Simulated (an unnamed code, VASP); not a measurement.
# GeSe: VASP beside the unnamed code

```xyz
8
Lattice="11.1728 0.0000 0.0000 0.0000 3.9523 0.0000 0.0000 0.0000 4.5028" Properties=species:S:1:pos:R:3 pbc="T T T"
Ge    6.9136    2.9642    1.6955
Ge    9.8456    0.9881    3.9469
Ge    4.2592    0.9881    2.8072
Ge    1.3272    2.9642    0.5558
Se    1.6598    0.9881    2.2927
Se    7.2462    0.9881    4.4614
Se    3.9266    2.9642    0.0413
Se    9.5130    2.9642    2.2100
```

Alike in both runs: task single point; functional PBE; k mesh 2 × 4 × 4; occupations gaussian, width 0.1 eV; no spin polarisation.

|  | VASP | unnamed code |
| --- | --- | --- |
| version | VASP 6.6.1 | unnamed code |
| potentials or method | VASP PAW PBE potentials, release 64 (Ge_d, Se) | scalar-relativistic, plane waves, PAW |
| plane-wave cutoff (eV) | 500 | 420 |
| valence electrons in the cell | 80 | 120 |

The unnamed code gave:

* gap on the k mesh at the Fermi level (eV): 0.96
* least direct gap on the mesh (eV): 0.96
* pressure (GPa): -2.1
* traceless stress, the component that is largest in VASP (GPa): -0.18
* rms of the force components (eV/Å): 0.213

Q: Estimate VASP's values.

A: gap on the k mesh at the Fermi level (eV): 0.95; least direct gap on the mesh (eV): 0.95; pressure (GPa): -2.1; traceless stress, the component that is largest in VASP (GPa): -0.19; rms of the force components (eV/Å): 0.205.

Atom by atom the forces differ by 0.008 eV/Å (rms over components). VASP's potentials hold 80 valence electrons a cell and the unnamed code's 120, so a difference there can come from the potentials and not from the codes.

Time and hardware:

- unnamed code: 2.2 s of wall time on 4 threads of an Intel Xeon 6975P-C (Granite Rapids), started by `dft run input.yaml --threads 4 --pin off --max-ram 6144MiB --backend cpu --events-out ev --progress --plain --runs-dir out`.

Each run was timed once on a shared host, so it is rough. A run may also have computed things that aren't shown. The unnamed code was a development build. These times show the scale of the cost.
